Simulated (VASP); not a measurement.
Here is a VASP 6.6.1 calculation.

The input INCAR:

```
SYSTEM = B3N2
PREC = Accurate ; ENCUT = 1330
EDIFF = 1E-6 ; ISMEAR = 0
SIGMA = 0.1 ; LREAL = .FALSE.
LASPH = .TRUE. ; NELM = 200
ALGO = Normal ; ISIF = 2
LWAVE = .FALSE. ; LCHARG = .FALSE.
ISPIN = 2 ; MAGMOM = 0 0 0 1 1
LORBIT = 11 ; GGA = PE
NBANDS = 22 ; GGA_COMPAT = .FALSE.
```

Contents of KPOINTS:

```
Automatic mesh
0
G
  6 6 4
  0 0 0
```

The input POSCAR:

```
B3N2
1.0
    3.4477206273      0.0000000000      0.0000000000
   -1.7238603136      2.9858136484      0.0000000000
    0.0000000000      0.0000000000      4.4012131937
B N
3 2
Direct
    0.3358509262      0.0000000000      0.0000000000
    0.0000000000      0.3358509262      0.0000000000
    0.6641490738      0.6641490738      0.0000000000
    0.0000000000      0.0000000000      0.7651521541
    0.0000000000      0.0000000000      0.2348478459
```

Potentials or basis: VASP PAW PBE potentials, release 64 (B_h, N_h).

Launch:

```sh
$ cat potpaw_PBE.64/B_h/POTCAR potpaw_PBE.64/N_h/POTCAR > POTCAR
$ mpirun -np 1 vasp_std > vasp.out
```

What does it give for the site moments?

B +0.00; N +0.13 μB.

Estimate the net moment.

0.50 μB per cell.

Stress tensor (GPa, compression positive):
```
-0.15  0.00  0.00
 0.00 -0.15  0.00
 0.00  0.00 -0.77
```

Caveat: a moment this small can come from the mesh or the smearing.

Cost: the PBE single point behind this (5 atoms in its input) took 1.8 min of wall time on one MPI rank of Intel Xeon Platinum 8488C (Sapphire Rapids). The host was shared with other jobs, which can slow a run.
